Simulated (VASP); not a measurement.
# Ag in VASP: single point with PBE

Aim: the single point of Ag with PBE.

All numbers are computed with VASP 6.6.1; they aren't measurements. Logs are shortened: lines on timing, memory, paths and dates and some standing lists are left out, and cuts for length are marked.

## Step 1: The cell of the first run

The cell holds a slab with vacuum, 4 atoms: a = 2.920 Å, b = 2.920 Å, c = 29.798 Å, α = 90.00°, β = 90.00°, γ = 120.00°.

## Step 2: Single point, PBE

INCAR reads:

```
SYSTEM = Ag
PREC = Accurate
ENCUT = 400
EDIFF = 1E-6
ISMEAR = 1
SIGMA = 0.1
LREAL = .False.
LASPH = .True.
NELM = 120
ALGO = Normal
ISIF = 2
LWAVE = .False.
LCHARG = .False.
LDIPOL = .True.
IDIPOL = 3
DIPOL = 0.5 0.5 0.665
GGA = PE
NBANDS = 30
GGA_COMPAT = .False.
NELMDL = -8
```

KPOINTS reads:

```
Automatic mesh
0
Gamma
  15 15 1
  0 0 0
```

POSCAR reads:

```
Ag
1.0
    1.4602435423      2.5292160068      0.0000000000
   -2.9204870847      0.0000000000      0.0000000000
    0.0000000000      0.0000000000     29.7978018962
Ag
4
Direct
    0.6666666667      0.3333333333      0.5446999170
    0.3333333333      0.6666666667      0.6243295225
    0.0000000000      1.0000000000      0.7049136724
    0.6666666667      0.3333333333      0.7850494052
```

Potentials or basis: VASP PAW PBE potentials, release 64 (Ag).

On the command line:

```sh
> cat potpaw_PBE.64/Ag/POTCAR > POTCAR
> mpirun -np 1 vasp_std > vasp.out
```

OUTCAR:

```text
SYSTEM = Ag
   PREC = Accurate
   ENCUT = 400
   EDIFF = 1E-6
   ISMEAR = 1
   LREAL = .False.
   LASPH = .True.
   NELM = 120
   ISIF = 2
   GGA = PE
   NELMDL = -8

 ion  position               nearest neighbor table
   1  0.667  0.333  0.545-   2 2.91   2 2.91   2 2.91
   2  0.333  0.667  0.624-   1 2.91   1 2.91   1 2.91   3 2.93   3 2.93   3 2.93
   3  0.000  0.000  0.705-   4 2.92   4 2.92   4 2.92   2 2.93   2 2.93   2 2.93
   4  0.667  0.333  0.785-   3 2.92   3 2.92   3 2.92

  LATTYP: Found a hexagonal cell.
 ALAT       =     2.9204870847
 C/A-ratio  =    10.2030247120

  Lattice vectors:

 A1 = (   1.4602435423,   2.5292160068,   0.0000000000)
 A2 = (  -2.9204870847,   0.0000000000,   0.0000000000)
 A3 = (   0.0000000000,   0.0000000000,  29.7978018962)

Analysis of symmetry for initial positions (statically):
=====================================================================
 Subroutine PRICEL returns:
 Original cell was already a primitive cell.

 Routine SETGRP: Setting up the symmetry group for a
 hexagonal supercell.

 Subroutine GETGRP returns: Found  6 space group operations
 (whereof  6 operations were pure point group operations)
 out of a pool of 24 trial point group operations.

The static configuration has the point symmetry C_3v.

Analysis of symmetry for dynamics (positions and initial velocities):
=====================================================================
 Subroutine PRICEL returns:
 Original cell was already a primitive cell.

 Routine SETGRP: Setting up the symmetry group for a
 hexagonal supercell.

 Subroutine GETGRP returns: Found  6 space group operations
 (whereof  6 operations were pure point group operations)
 out of a pool of 24 trial point group operations.

The dynamic configuration has the point symmetry C_3v.

 Subroutine INISYM returns: Found  6 space group operations
 (whereof  6 operations are pure point group operations),
 and found     1 'primitive' translations

----------------------------------------------------------------------------------------

                                     Primitive cell

  volume of cell :     220.1027

  direct lattice vectors                    reciprocal lattice vectors
     1.460243542  2.529216007  0.000000000     0.000000000  0.395379437  0.000000000
    -2.920487085  0.000000000  0.000000000    -0.342408636  0.197689718  0.000000000
     0.000000000  0.000000000 29.797801896     0.000000000  0.000000000  0.033559522

  length of vectors
     2.920487085  2.920487085 29.797801896     0.395379437  0.395379437  0.033559522

  position of ions in fractional coordinates (direct lattice)
     0.666666667  0.333333333  0.544699917
     0.333333333  0.666666667  0.624329522
     0.000000000  0.000000000  0.704913672
     0.666666667  0.333333333  0.785049405

  ion indices of the primitive-cell ions
   primitive index   ion index
                 1           1
                 2           2
                 3           3
                 4           4

----------------------------------------------------------------------------------------

 KPOINTS: Automatic mesh

Automatic generation of k-mesh.
 Grid dimensions read from file:
 generate k-points for:   15   15    1

 Generating k-lattice:

  Cartesian coordinates                     Fractional coordinates (reciprocal lattice)
     0.000000000  0.026358629  0.000000000     0.066666667  0.000000000  0.000000000
    -0.022827242  0.013179315  0.000000000     0.000000000  0.066666667  0.000000000
     0.000000000  0.000000000  0.033559522     0.000000000  0.000000000  1.000000000

  Length of vectors
     0.026358629  0.026358629  0.033559522

  Shift w.r.t. Gamma in fractional coordinates (k-lattice)
     0.000000000  0.000000000  0.000000000

 Subroutine IBZKPT returns following result:
 ===========================================

 Found     27 irreducible k-points:

 Following reciprocal coordinates:
            Coordinates               Weight
  0.000000  0.000000  0.000000      1.000000
  0.066667  0.000000  0.000000      6.000000
  0.133333  0.000000  0.000000      6.000000
  0.200000  0.000000  0.000000      6.000000
  0.266667  0.000000  0.000000      6.000000
  0.333333  0.000000  0.000000      6.000000
[... 16 lines left out ...]
  0.333333  0.200000  0.000000     12.000000
  0.400000  0.200000  0.000000      6.000000
 [... further k-points ...]
   k-points           NKPTS =     27   k-points in BZ     NKDIM =     27   number of bands    NBANDS=     30
   number of dos      NEDOS =    301   number of ions     NIONS =      4
   total plane-waves  NPLWV =  78400
   dimension x,y,z NGX =    20 NGY =   20 NGZ =  196
   dimension x,y,z NGXF=    40 NGYF=   40 NGZF=  392
   ions per type =               4
   NGX,Y,Z   is equivalent  to a cutoff of  11.38, 11.38, 10.94 a.u.
   NGXF,Y,Z  is equivalent  to a cutoff of  22.77, 22.77, 21.87 a.u.
 SYSTEM =  Ag
   PREC   = accura    normal or accurate (medium, high low for compatibility)
   ISTART =      0    job   : 0-new  1-cont  2-samecut
   ICHARG =      2    charge: 1-file 2-atom 10-const
   ISPIN  =      1    spin polarized calculation?
   LNONCOLLINEAR =      F non collinear calculations
   LSORBIT =      F    spin-orbit coupling
   LASPH  =      T    aspherical Exc in radial PAW
   ENCUT  =  400.0 eV  29.40 Ry    5.42 a.u.   4.76  4.76 48.59*2*pi/ulx,y,z
   NELM   =    120;   NELMIN=  2; NELMDL= -8     # of ELM steps
   EDIFF  = 0.1E-05   stopping-criterion for ELM
   LREAL  =      F    real-space projection
   EDIFFG = 0.1E-04   stopping-criterion for IOM
   NSW    =      0    number of steps for IOM
   IBRION =     -1    ionic relax: 0-MD 1-quasi-New 2-CG
   NFREE  =      0    steps in history (QN), initial steepest desc. (CG)
   ISIF   =      2    stress and relaxation
   ISYM   =      2    0-nonsym 1-usesym 2-fastsym
   POTIM  = 0.5000    time-step for ionic-motion
   TEBEG  =    0.0;   TEEND  =   0.0 temperature during run
   PSTRESS=    0.0 pullay stress
   NELECT =      44.0000    total number of electrons
   NUPDOWN=      -1.0000    fix difference up-down
   EMIN   =  10.00;   EMAX   =-10.00  energy-range for DOS
   EFERMI =   0.00;   METHOD = LEGACY
   ISMEAR =     1;   SIGMA  =   0.10  broadening in eV -4-tet -1-fermi 0-gaus
   EFERMI_NEDOS =   21; number of points for ismear=-14 and -15
   IALGO  =     38    algorithm
   IMIX   =      4    mixing-type and parameters
     AMIX     =   0.40;   BMIX     =  1.00
     AMIX_MAG =   1.60;   BMIX_MAG =  1.00
  volume/ion in A,a.u.               =      55.03       371.33
  Fermi-wavevector in a.u.,A,eV,Ry     =   0.957232  1.808906 12.466926  0.916293
  Thomas-Fermi vector in A             =   2.086232
   LORBIT       =      0    0 simple, 1 ext, 2 COOP (PROOUT), +10 PAW based schemes
   GGA     = PE    functional components
   LHFCALC =     F    Hartree Fock is set to
   AEXX    =    0.0000 exact exchange contribution
   IVDW    =     0    specifies the selected vdW correction
   LEPSILON=     F    determine dielectric tensor
   LRPA    =     F    only Hartree local field effects (RPA)
 non-spin polarized calculation
 Methfessel and Paxton  Order N= 1 SIGMA  =   0.10
  energy-cutoff  :      400.00
  volume of cell :      220.10
 maximum number of plane-waves:      4033
 NGX is ok and might be reduce to    20

 dipolmoment           0.000000      0.000000     -0.006469 electrons x Angstroem

 number of electron      44.0000012 magnetization

 dipolmoment           0.000000      0.000000      0.000281 electrons x Angstroem

 Free energy of the ion-electron system (eV)
  ---------------------------------------------------
  ext. energy  EPLUGINS =         0.00000000
  ---------------------------------------------------
  free energy    TOTEN  =       -10.17860628 eV

  energy without entropy =      -10.17532521  energy(sigma->0) =      -10.17751259

 E-fermi :  -0.4138     XC(G=0):  -4.4267

 val. band max:       -0.4206521860   @ k =   0.1333   0.0667   0.0000
 cond. band min:      -0.4022910014   @ k =   0.2000   0.2000   0.0000
 fundamental gap:      0.0183611846
 Fermi energy:        -0.4138304629

 k-point     1 :       0.0000    0.0000    0.0000
  band No.  band energies     occupation
      1      -7.6698      2.00000
      2      -6.8118      2.00000
      3      -6.5111      2.00000
      4      -6.3565      2.00000
      5      -5.2069      2.00000
      6      -5.1721      2.00000
[... 22 lines left out ...]
     29       4.5521      0.00000
     30       5.5900      0.00000

 k-point     2 :       0.0667    0.0000    0.0000
  band No.  band energies     occupation
      1      -7.5517      2.00000
      2      -6.7082      2.00000
      3      -6.4267      2.00000
      4      -6.2689      2.00000
      5      -5.2293      2.00000
      6      -5.2119      2.00000
[... 22 lines left out ...]
     29       4.6461      0.00000
     30       5.6852      0.00000

 k-point     3 :       0.1333    0.0000    0.0000
  band No.  band energies     occupation
      1      -7.2180      2.00000
      2      -6.4415      2.00000
      3      -6.1994      2.00000
      4      -6.0459      2.00000
      5      -5.3991      2.00000
      6      -5.2945      2.00000
[... 22 lines left out ...]
     29       4.9309      0.00000
     30       5.9747      0.00000

 k-point     4 :       0.2000    0.0000    0.0000
  band No.  band energies     occupation
      1      -6.7602      2.00000
      2      -6.2011      2.00000
      3      -5.9746      2.00000
      4      -5.8164      2.00000
      5      -5.5478      2.00000
      6      -5.3740      2.00000
[... 22 lines left out ...]
     29       5.4148      0.00000
     30       6.4659      0.00000

 k-point     5 :       0.2667    0.0000    0.0000
  band No.  band energies     occupation
      1      -6.4245      2.00000
      2      -6.2118      2.00000
      3      -5.9911      2.00000
      4      -5.8347      2.00000
      5      -5.6793      2.00000
      6      -5.4566      2.00000
[... 22 lines left out ...]
     29       6.1049      0.00000
     30       7.1602      0.00000
[... 526 lines left out ...]
     29       7.2157      0.00000
     30       7.5869      0.00000

 k-point    22 :       0.2667    0.2000    0.0000
  band No.  band energies     occupation
      1      -6.1222      2.00000
      2      -6.0658      2.00000
      3      -5.9552      2.00000
      4      -5.7249      2.00000
      5      -5.5448      2.00000
      6      -5.5125      2.00000
[... 22 lines left out ...]
     29       7.0670      0.00000
     30       7.6962      0.00000

 k-point    23 :       0.3333    0.2000    0.0000
  band No.  band energies     occupation
      1      -6.2086      2.00000
      2      -6.0794      2.00000
      3      -6.0233      2.00000
      4      -5.7647      2.00000
      5      -5.5801      2.00000
      6      -5.5591      2.00000
[... 22 lines left out ...]
     29       7.0416      0.00000
     30       7.7631      0.00000

 k-point    24 :       0.4000    0.2000    0.0000
  band No.  band energies     occupation
      1      -6.2408      2.00000
      2      -6.0820      2.00000
      3      -6.0496      2.00000
      4      -5.7682      2.00000
      5      -5.6160      2.00000
      6      -5.5834      2.00000
[... 22 lines left out ...]
     29       6.6089      0.00000
     30       7.5295      0.00000

 [... further k-points ...]

------------------------ aborting loop because EDIFF is reached ----------------------------------------

 vacuum level on the upper side and lower side of the slab       (xc-potential included)        -0.009        -0.015

  FORCE on cell =-STRESS in cart. coord.  units (eV):
  Direction    XX          YY          ZZ          XY          YZ          ZX
  --------------------------------------------------------------------------------------
  -------------------------------------------------------------------------------------
  Total       -0.7411997     -0.7411997     -0.2011056      0.0000000      0.0000000      0.0000000
  in kB       -5.3953596     -5.3953596     -1.4638928      0.0000000      0.0000000      0.0000000
  external PRESSURE =      -4.0848707 kB  Pullay stress =       0.0000000 kB

 VOLUME and BASIS-vectors are now :
 -----------------------------------------------------------------------------
  energy-cutoff  :      400.00
  volume of cell :      220.10
      direct lattice vectors                 reciprocal lattice vectors
     1.460243542  2.529216007  0.000000000     0.000000000  0.395379437  0.000000000
    -2.920487085  0.000000000  0.000000000    -0.342408636  0.197689718  0.000000000
     0.000000000  0.000000000 29.797801896     0.000000000  0.000000000  0.033559522

 POSITION                                       TOTAL-FORCE (eV/Angst)
 -----------------------------------------------------------------------------------
      0.00000      1.68614     16.23086        -0.000000     -0.000000     -0.021718
     -1.46024      0.84307     18.60365        -0.000000      0.000000      0.026738
      0.00000      0.00000     21.00488         0.000000      0.000000      0.015100
      0.00000      1.68614     23.39275         0.000000     -0.000000     -0.020120
 -----------------------------------------------------------------------------------
    total drift:                                0.000000      0.000000     -0.001289

  FREE ENERGIE OF THE ION-ELECTRON SYSTEM (eV)
  ---------------------------------------------------
  free  energy   TOTEN  =       -10.1786062793 eV

  energy  without entropy=      -10.1753252066  energy(sigma->0) =      -10.17751259

 vacuum level on the upper side and lower side of the slab         3.968         3.965
```

It took 5.3 min on 1 thread of Intel Xeon 8481C, shared host; peak memory 0.3 GiB.

What came out:

| Quantity | Value |
| --- | --- |
| Free energy | -10.1786 eV |
| Largest force | 0.027 eV/Å |
| Band gap on the k mesh | zero (bands 22 and 23 overlap by 6.47 eV) |

Forces on the atoms (eV/Å):
```
Ag   0.000  0.000 -0.022
Ag   0.000  0.000  0.027
Ag   0.000  0.000  0.015
Ag   0.000  0.000 -0.020
```
